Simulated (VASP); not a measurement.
# PtSe2: single point with PBE+D3(BJ)

PtSe2, a slab with vacuum:

```
Se Pt
1.0
     3.70704    0.00000    0.00000
    -1.85352    3.21039    0.00000
     0.00000    0.00000   22.79816
Se Pt
4 2
Direct
  0.66667 0.33333 0.19738
  0.33333 0.66667 0.31358
  0.66667 0.33333 0.45965
  0.33333 0.66667 0.57584
  0.00000 0.00000 0.25548
  0.00000 0.00000 0.51774
```

This cell differs from its parent crystal: layers slid over each other.

| Quantity | Value |
| --- | --- |
| Program | VASP 6.6.1 |
| Task | single point |
| Functional | PBE |
| Dispersion | D3(BJ) |
| Potentials or basis | VASP PAW PBE potentials, release 64 (Se, Pt) |
| Cutoff | 400 eV |
| k mesh | 9 × 9 × 1 |
| Occupations | gaussian, width 0.05 eV |
| Spin | no spin polarisation |

- Largest force: 0.113 eV/Å
- Band gap on the k mesh: 0.93 eV (least direct gap 1.17 eV)
- Dispersion energy per atom: -0.350 eV

Forces on the atoms (eV/Å):
```
Se   0.000  0.000 -0.015
Se   0.000  0.000  0.067
Se   0.000  0.000 -0.067
Se   0.000  0.000  0.015
Pt   0.000  0.000  0.113
Pt   0.000  0.000 -0.113
```

Levels at points of the mesh, in eV from the valence-band top:
| k point | band 20 | band 21 | band 22 | band 23 | band 24 | band 25 |
| --- | --- | --- | --- | --- | --- | --- |
| (0.00, 0.00, 0.00) | -0.32 | -0.27 | -0.27 | 2.61 | 2.61 | 2.71 |

Wall time 99 s on 1 thread of Intel Xeon 8481C (shared host), peak memory 0.3 GiB.

Caveat: the cell differs from its parent crystal (layers slid over each other); spin-orbit coupling is left out, which moves the levels of the heavy elements.
